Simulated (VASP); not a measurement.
Write the native input for VASP 6.6.1 that does the following.

| Property | Result |
| --- | --- |
| Task | single point |
| Functional | PBE |
| Dispersion | D3(BJ) |
| Potentials or basis | VASP PAW PBE potentials, release 64 (Mg, O) |
| Cutoff | 520 eV |
| k mesh | 9 × 9 × 1 |
| Occupations | gaussian, width 0.02 eV |
| Spin | no spin polarisation |
| Dipole correction | yes |
| Further INCAR settings | ALGO = Normal; EDIFF = 1e-06; NBANDS = 11; NELMDL = -8 |

The structure of MgO lies in POSCAR:

```
MgO
1.0
    3.2990000000      0.0000000000      0.0000000000
   -1.6495000000      2.8570178071      0.0000000000
    0.0000000000      0.0000000000     28.0000000000
Mg O
1 1
Direct
    0.3333333333      0.6666666667      0.5025535714
    0.6666666667      0.3333333333      0.4974464286
```

One way to write it, as run:

INCAR

```
SYSTEM = MgO
ALGO = Normal ; DIPOL = 0.5 0.5 0.500
EDIFF = 1E-6 ; ENCUT = 520
GGA = PE ; GGA_COMPAT = .False.
IDIPOL = 3 ; ISIF = 2
ISMEAR = 0 ; IVDW = 12
LASPH = .True. ; LCHARG = .False.
LDIPOL = .True. ; LREAL = .False.
LWAVE = .False. ; NBANDS = 11
NELM = 120 ; NELMDL = -8
PREC = Accurate ; SIGMA = 0.02
```

KPOINTS

```
k-points
0
Gamma
  9 9 1
  0 0 0
```

Potentials or basis: VASP PAW PBE potentials, release 64 (Mg, O).

The run is started by

```console
$ cat potpaw_PBE.64/Mg/POTCAR potpaw_PBE.64/O/POTCAR > POTCAR
$ mpirun -np 1 vasp_std > vasp.out
```

Results of the run:

- Largest force: 0.708 eV/Å
- Band gap on the k mesh: 3.14 eV (least direct gap 3.44 eV)
- Dispersion energy per atom: -0.080 eV

It took 2.1 min on 1 thread of Intel Xeon 8259CL, on a shared host, peak memory 0.42 GiB.
